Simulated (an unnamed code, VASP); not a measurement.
## Two plane-wave programs on BiAs

```xyz
4
Lattice="2.0761 1.1986 7.4100 -2.0761 1.1986 7.4100 0.0000 -2.3973 7.4100" Properties=species:S:1:pos:R:3 pbc="T T T"
Bi    0.0000    0.0000    8.7248
Bi    0.0000    0.0000   13.5051
As    0.0000    0.0000    2.7841
As    0.0000    0.0000   19.4458
```

Change from the starting cell: the structure that the rattled cell fell into.

Alike in both runs: functional PBE; dispersion D3(BJ); k mesh 12 × 12 × 12; occupations gaussian, width 0.1 eV; no spin polarisation.

The unnamed code relaxed the structure, and its values are those at the end. VASP's run is a single point on that final structure, the one shown.

|  | VASP | unnamed code |
| --- | --- | --- |
| version | VASP 6.6.1 | unnamed code |
| potentials or method | VASP PAW PBE potentials, release 64 (Bi_d, As) | scalar-relativistic, plane waves, PAW |
| plane-wave cutoff (eV) | 520 | 420 |
| valence electrons in the cell | 40 | 60 |

The unnamed code gave:

```
gap on the k mesh at the Fermi level (eV) : none
pressure (GPa)                            : 0.0
rms of the force components (eV/Å)        : 0.000
```

Problem. Which values does VASP return?

Solution. gap on the k mesh at the Fermi level (eV): none; pressure (GPa): 0.0; rms of the force components (eV/Å): 0.010.

A gap of «none» marks a metal or a gap that the smearing closes. VASP's potentials hold 40 valence electrons a cell and the unnamed code's 60, so a difference there can come from the potentials and not from the codes.

Neither program's run includes spin-orbit coupling.

How long it took:

|  | unnamed code | VASP |
| --- | --- | --- |
| wall time | 199 s | not given |
| run on | 1 thread | 1 core |
| processor | Intel Xeon at 2.7 GHz | Intel Xeon 6975P-C (Granite Rapids) |
| launch command | `dft run input.yaml --threads 1 --pin off --max-ram 2560MiB --backend cpu --events-out ev --progress --plain --runs-dir out` | `mpirun -np 1 vasp_std > vasp.out` |

Each run was timed once on a shared host, so it is rough. The unnamed code's time covers its whole relaxation, of 6 steps. The unnamed code was a development build.
